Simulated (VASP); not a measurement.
# NbAs (I4_1md) in VASP: notebook, part 2 of 2

VASP 6.6.1. The steps go on from the part before.

## (3) Electric field gradients, PBE

Contents of INCAR:

```
PREC = Accurate
ENCUT = 520
EDIFF = 1E-8
ISMEAR = -1
SIGMA = 0.08
LREAL = F
LASPH = T
NELM = 100
ALGO = Normal
ISIF = 2
LWAVE = F
LCHARG = F
GGA = PE
LEFG = T
NBANDS = 26
```

Contents of KPOINTS:

```
Automatic mesh
0
Gamma
  15 15 15
```

Contents of POSCAR:

```
NbAs
1.0
   -1.7258500000      1.7258500000      5.8400000000
    1.7258500000     -1.7258500000      5.8400000000
    1.7258500000      1.7258500000     -5.8400000000
Nb As
2 2
Direct
    0.7500000000      0.7500000000      0.0000000000
    0.5000000000      0.0000000000      0.5000000000
    0.1660000000      0.1660000000      0.0000000000
    0.9160000000      0.4160000000      0.5000000000
```

Potentials or basis: VASP PAW PBE potentials, release 64 (Nb_sv, As).

Command:

```console
$ cat potpaw_PBE.64/Nb_sv/POTCAR potpaw_PBE.64/As/POTCAR > POTCAR
$ mpirun -np 1 vasp_std > vasp.out
```

OUTCAR:

```text
PREC = Accurate
   ENCUT = 520
   EDIFF = 1E-8
   ISMEAR = -1
   LREAL = F
   LASPH = T
   NELM = 100
   ISIF = 2
   GGA = PE

 ion  position               nearest neighbor table
   1  0.750  0.750  0.000-   4 2.60   4 2.60   3 2.63   3 2.63   3 2.63   3 2.63
   2  0.500  0.000  0.500-   3 2.60   3 2.60   4 2.63   4 2.63   4 2.63   4 2.63
   3  0.166  0.166  0.000-   2 2.60   2 2.60   1 2.63   1 2.63   1 2.63   1 2.63
   4  0.916  0.416  0.500-   1 2.60   1 2.60   2 2.63   2 2.63   2 2.63   2 2.63

  LATTYP: Found a body centered tetragonal cell.
 ALAT       =     3.4517000000
 C/A-ratio  =     3.3838398470

  Lattice vectors:

 A1 = (  -1.7258500000,   1.7258500000,   5.8400000000)
 A2 = (   1.7258500000,  -1.7258500000,   5.8400000000)
 A3 = (   1.7258500000,   1.7258500000,  -5.8400000000)

Analysis of symmetry for initial positions (statically):
=====================================================================
 Subroutine PRICEL returns:
 Original cell was already a primitive cell.

 Routine SETGRP: Setting up the symmetry group for a
 body centered tetragonal supercell.

 Subroutine GETGRP returns: Found  8 space group operations
 (whereof  4 operations were pure point group operations)
 out of a pool of 16 trial point group operations.

The static configuration has the point symmetry C_2v.
 The point group associated with its full space group is C_4v.

Analysis of symmetry for dynamics (positions and initial velocities):
=====================================================================
 Subroutine PRICEL returns:
 Original cell was already a primitive cell.

 Routine SETGRP: Setting up the symmetry group for a
 body centered tetragonal supercell.

 Subroutine GETGRP returns: Found  8 space group operations
 (whereof  4 operations were pure point group operations)
 out of a pool of 16 trial point group operations.

The dynamic configuration has the point symmetry C_2v.
 The point group associated with its full space group is C_4v.

 Subroutine INISYM returns: Found  8 space group operations
 (whereof  4 operations are pure point group operations),
 and found     1 'primitive' translations

----------------------------------------------------------------------------------------

                                     Primitive cell

  volume of cell :      69.5791

  direct lattice vectors                    reciprocal lattice vectors
    -1.725850000  1.725850000  5.840000000     0.000000000  0.289712316  0.085616438
     1.725850000 -1.725850000  5.840000000     0.289712316  0.000000000  0.085616438
     1.725850000  1.725850000 -5.840000000     0.289712316  0.289712316  0.000000000

  length of vectors
     6.329511549  6.329511549  6.329511549     0.302098329  0.302098329  0.409715086

  position of ions in fractional coordinates (direct lattice)
     0.750000000  0.750000000  0.000000000
     0.500000000  0.000000000  0.500000000
     0.166000000  0.166000000  0.000000000
     0.916000000  0.416000000  0.500000000

  ion indices of the primitive-cell ions
   primitive index   ion index
[... 90 lines left out ...]
   EFERMI =   0.00;   METHOD = LEGACY
   ISMEAR =    -1;   SIGMA  =   0.08  broadening in eV -4-tet -1-fermi 0-gaus
   EFERMI_NEDOS =   21; number of points for ismear=-14 and -15
   IALGO  =     38    algorithm
   IMIX   =      4    mixing-type and parameters
     AMIX     =   0.40;   BMIX     =  1.00
     AMIX_MAG =   1.60;   BMIX_MAG =  1.00
  volume/ion in A,a.u.               =      17.39       117.39
  Fermi-wavevector in a.u.,A,eV,Ry     =   1.314264  2.483599 23.501213  1.727290
  Thomas-Fermi vector in A             =   2.444529
   LORBIT       =      0    0 simple, 1 ext, 2 COOP (PROOUT), +10 PAW based schemes
   GGA     = PE    functional components
   LHFCALC =     F    Hartree Fock is set to
   AEXX    =    0.0000 exact exchange contribution
   IVDW    =     0    specifies the selected vdW correction
   LEPSILON=     F    determine dielectric tensor
   LRPA    =     F    only Hartree local field effects (RPA)
 non-spin polarized calculation
  energy-cutoff  :      520.00
  volume of cell :       69.58
 maximum number of plane-waves:      1898
   NGX = 23   NGY = 23   NGZ = 23

 number of electron      35.9999999 magnetization

 Free energy of the ion-electron system (eV)
  ---------------------------------------------------
  ext. energy  EPLUGINS =         0.00000000
  ---------------------------------------------------
  free energy    TOTEN  =       -32.51747513 eV

  energy without entropy =      -32.50253990  energy(sigma->0) =      -32.51000751

 E-fermi :   9.6354     XC(G=0): -11.8492

 val. band max:        9.6344165056   @ k =  -0.0667  -0.4667   0.0667
 cond. band min:       9.6413132533   @ k =  -0.0667   0.4667   0.0667
 fundamental gap:      0.0068967478
 Fermi energy:         9.6353541359

 k-point     1 :       0.0000    0.0000    0.0000
  band No.  band energies     occupation
      1     -45.4826      2.00000
      2     -45.4542      2.00000
      3     -21.7021      2.00000
      4     -21.5934      2.00000
      5     -21.5934      2.00000
      6     -21.4347      2.00000
[... 685 lines left out ...]
     25      13.8950      0.00000
     26      14.5218      0.00000

 [... further k-points ...]

------------------------ aborting loop because EDIFF is reached ----------------------------------------

  FORCE on cell =-STRESS in cart. coord.  units (eV):
  Direction    XX          YY          ZZ          XY          YZ          ZX
  --------------------------------------------------------------------------------------
  -------------------------------------------------------------------------------------
  Total        1.3448067      1.3448067      1.6171727      0.0000000      0.0000000      0.0000000
  in kB       30.9664578     30.9664578     37.2381453      0.0000000      0.0000000      0.0000000
  external PRESSURE =      33.0570203 kB  Pullay stress =       0.0000000 kB

 VOLUME and BASIS-vectors are now :
 -----------------------------------------------------------------------------
  energy-cutoff  :      520.00
  volume of cell :       69.58
      direct lattice vectors                 reciprocal lattice vectors
    -1.725850000  1.725850000  5.840000000     0.000000000  0.289712316  0.085616438
     1.725850000 -1.725850000  5.840000000     0.289712316  0.000000000  0.085616438
     1.725850000  1.725850000 -5.840000000     0.289712316  0.289712316  0.000000000

 POSITION                                       TOTAL-FORCE (eV/Angst)
 -----------------------------------------------------------------------------------
      0.00000      0.00000      8.76000        -0.000000     -0.000000     -0.295919
      0.00000      1.72585      0.00000         0.000000      0.000000     -0.295919
      0.00000      0.00000      1.93888        -0.000000      0.000000      0.295919
      0.00000      1.72585      4.85888         0.000000     -0.000000      0.295919
 -----------------------------------------------------------------------------------
    total drift:                               -0.000000     -0.000000     -0.000040

  FREE ENERGIE OF THE ION-ELECTRON SYSTEM (eV)
  ---------------------------------------------------
  free  energy   TOTEN  =       -32.5174751317 eV

  energy  without entropy=      -32.5025398960  energy(sigma->0) =      -32.51000751

 Electric field gradients (V/A^2)
---------------------------------------------------------------------
 ion       V_xx      V_yy      V_zz      V_xy      V_xz      V_yz
---------------------------------------------------------------------
   1      14.534   -13.181    -1.353    -0.000    -0.000    -0.000
   2     -13.181    14.534    -1.353    -0.000    -0.000    -0.000
   3      -1.414   -23.014    24.428     0.000    -0.000    -0.000
   4     -23.014    -1.414    24.428     0.000    -0.000    -0.000
---------------------------------------------------------------------

 Electric field gradients after diagonalization (V/A^2)
 (convention: |V_zz| > |V_xx| > |V_yy|)
----------------------------------------------------------------------
 ion       V_xx      V_yy      V_zz     asymmetry (V_yy - V_xx)/ V_zz
----------------------------------------------------------------------
   1     -13.181    -1.353    14.534       0.814
   2     -13.181    -1.353    14.534       0.814
   3     -23.014    -1.414    24.428       0.884
   4     -23.014    -1.414    24.428       0.884
----------------------------------------------------------------------

           NMR quadrupolar parameters

 Cq : quadrupolar parameter    Cq=e*Q*V_zz/h
 eta: asymmetry parameters     (V_yy - V_xx)/ V_zz
 Q  : nuclear electric quadrupole moment in mb (millibarn)
----------------------------------------------------------------------
 ion       Cq(MHz)       eta       Q (mb)
----------------------------------------------------------------------
   1       0.035       0.814       1.000
   2       0.035       0.814       1.000
   3       0.059       0.884       1.000
   4       0.059       0.884       1.000
----------------------------------------------------------------------
```

OSZICAR:

```text
N       E                     dE             d eps       ncg     rms          rms(c)
DAV:   1     0.352952474156E+03    0.35295E+03   -0.18917E+04 14976   0.136E+03
DAV:   2    -0.481894163124E+01   -0.35777E+03   -0.34773E+03 18120   0.498E+02
DAV:   3    -0.324316971346E+02   -0.27613E+02   -0.27130E+02 26928   0.104E+02
DAV:   4    -0.343763001424E+02   -0.19446E+01   -0.19329E+01 22960   0.223E+01
DAV:   5    -0.344279031250E+02   -0.51603E-01   -0.51556E-01 25034   0.393E+00    0.110E+01
DAV:   6    -0.325234123164E+02    0.19045E+01   -0.64561E+00 23002   0.179E+01    0.310E+00
DAV:   7    -0.325231215813E+02    0.29074E-03   -0.43323E-01 21746   0.371E+00    0.194E+00
DAV:   8    -0.325169297206E+02    0.61919E-02   -0.61921E-02 23402   0.155E+00    0.386E-01
DAV:   9    -0.325172603579E+02   -0.33064E-03   -0.47880E-03 23940   0.488E-01    0.230E-01
DAV:  10    -0.325174933508E+02   -0.23299E-03   -0.11350E-03 18718   0.296E-01    0.302E-02
DAV:  11    -0.325174807740E+02    0.12577E-04   -0.69878E-05 23702   0.623E-02    0.150E-02
DAV:  12    -0.325174759178E+02    0.48562E-05   -0.57253E-06 22566   0.247E-02    0.455E-03
DAV:  13    -0.325174755273E+02    0.39051E-06   -0.20081E-07 22714   0.418E-03    0.188E-03
DAV:  14    -0.325174750940E+02    0.43335E-06   -0.10552E-07 20572   0.326E-03    0.298E-04
DAV:  15    -0.325174751146E+02   -0.20680E-07   -0.59497E-09 10872   0.614E-04    0.127E-04
DAV:  16    -0.325174751295E+02   -0.14895E-07   -0.15684E-09  9680   0.454E-04    0.489E-05
DAV:  17    -0.325174751317E+02   -0.21860E-08   -0.62881E-10  9232   0.262E-04
   1 F= -.32517475E+02 E0= -.32510008E+02  d E =-.149352E-01
```

Run time: 27 min. Hardware: 1 thread of Intel Xeon 6975P-C (Granite Rapids), shared host; peak memory 0.65 GiB.

Results:

| Quantity | Value |
| --- | --- |
| Free energy | -32.5175 eV |
| Pressure | 3.3 GPa |
| Largest force | 0.296 eV/Å |
| Band gap on the k mesh | zero (bands 18 and 19 overlap by 0.03 eV) |
| Largest electric field gradient by atom | Nb +14.5; As +24.4 V/Å² |

Forces on the atoms (eV/Å):
```
Nb   0.000  0.000 -0.296
Nb   0.000  0.000 -0.296
As   0.000  0.000  0.296
As   0.000  0.000  0.296
```

Electric field gradients, principal values (V/Å²):
```
atom   least   middle  greatest (by size)
1 Nb  -1.353  -13.181              14.534
2 Nb  -1.353  -13.181              14.534
3 As  -1.414  -23.014              24.428
4 As  -1.414  -23.014              24.428
```

Caveat: the cell stands under pressure; without QUAD_EFG the Cq values of the log hold for a quadrupole moment of 1 mb, not for the nuclei.
